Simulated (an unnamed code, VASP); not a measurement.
**CdS in VASP and in the unnamed code**

```
CELL_PARAMETERS angstrom
0.00000 2.93934 2.93934
2.93934 0.00000 2.93934
2.93934 2.93934 0.00000
ATOMIC_POSITIONS crystal
Cd 0.00000 0.00000 0.00000
S 0.75000 0.75000 0.75000
```

Change from the starting cell: strained cell.

Alike in both runs: functional LDA; k mesh 8 × 8 × 8; occupations gaussian, width 0.02 eV; no spin polarisation.

The unnamed code relaxed the structure, and its values are those at the end. VASP's run is a single point on that final structure, the one shown.

|  | VASP | unnamed code |
| --- | --- | --- |
| version | VASP 6.6.1 | unnamed code |
| potentials or method | VASP PAW LDA potentials, release 64 (Cd, S), cutoff 520 eV | scalar-relativistic, plane waves, PAW |
| valence electrons in the cell | 18 | 26 |

|  | VASP | unnamed code | unnamed code less VASP |
| --- | --- | --- | --- |
| gap on the k mesh at the Fermi level (eV) | 0.84 | 0.81 | -0.027 |
| least direct gap on the mesh (eV) | 0.84 | 0.81 | -0.027 |
| pressure (GPa) | -3.3 | -3.7 | -0.40 |

LDA's correlation is that of Perdew and Zunger in VASP and of Perdew and Wang (1992) in the unnamed code. VASP's potentials hold 18 valence electrons a cell and the unnamed code's 26, so a difference there can come from the potentials and not from the codes. The unnamed code's warnings: stress scf threshold loose.

Run times:

- unnamed code: 1.7 s of wall time on 2 threads of an Intel Xeon Platinum 8259CL (Skylake/Cascade Lake), started by `dft run input.yaml --threads 2 --pin off --max-ram 6144MiB --backend cpu --events-out ev --progress --plain --runs-dir out`.

Each run was timed once on a host shared with other jobs, which can slow it. The unnamed code's time covers its whole relaxation. The unnamed code was a development build.
